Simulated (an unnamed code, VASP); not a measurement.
# Two plane-wave programs on Ge

```
Ge
1.0
    -3.57375    3.57375    3.41762
     3.57375   -3.57375    3.41762
     3.57375    3.57375   -3.41762
Ge
8
Cartesian
  1.0573 4.6310 -1.0111
  -1.0573 1.0573 4.4287
  4.6310 -1.0573 1.0111
  2.5165 2.5165 2.4066
  -1.0573 2.5165 1.0111
  1.0573 -1.0573 2.4066
  2.5165 1.0573 -1.0111
  1.0573 1.0573 1.0111
```

Change from the starting cell: strain +0.030 along x and y, -0.015 along z, atoms carried along.

Alike in both runs: task single point; functional PBEsol; k mesh 8 × 8 × 8; occupations gaussian, width 0.15 eV; no spin polarisation.

```csv
,VASP,unnamed code
version,VASP 6.6.1,unnamed code
potentials or method,"VASP PAW PBE potentials, release 64 (Ge_d)","scalar-relativistic, plane waves, PAW"
plane-wave cutoff (eV),520,420
valence electrons in the cell,112,112
```

```tsv
	VASP	unnamed code	unnamed code less VASP
gap on the k mesh at the Fermi level (eV)	none	none	-
pressure (GPa)	-2.7	-2.7	+0.01
traceless stress, the component that is largest in VASP (GPa)	2.76	2.75	-0.005
rms of the force components (eV/Å)	0.133	0.134	+0.0002
```

VASP's potentials were made for PBE, not for PBEsol. Atom by atom the forces differ by 0.002 eV/Å (rms over components). A gap of «none» marks a metal or a gap that the smearing closes. With one functional, cell and mesh, what is left measures potentials, basis and numerics.

How long it took:

- unnamed code: 9.5 s of wall time on 2 threads of an AMD EPYC 9R45 (Zen 5), started by `dft run input.yaml --threads 2 --pin off --max-ram 5120MiB --backend cpu --events-out ev --progress --plain --runs-dir out`.

Each run was timed once on a host shared with other jobs, which can slow it. A time includes anything else that the run computed. The unnamed code was a development build. These times show the scale of the cost.
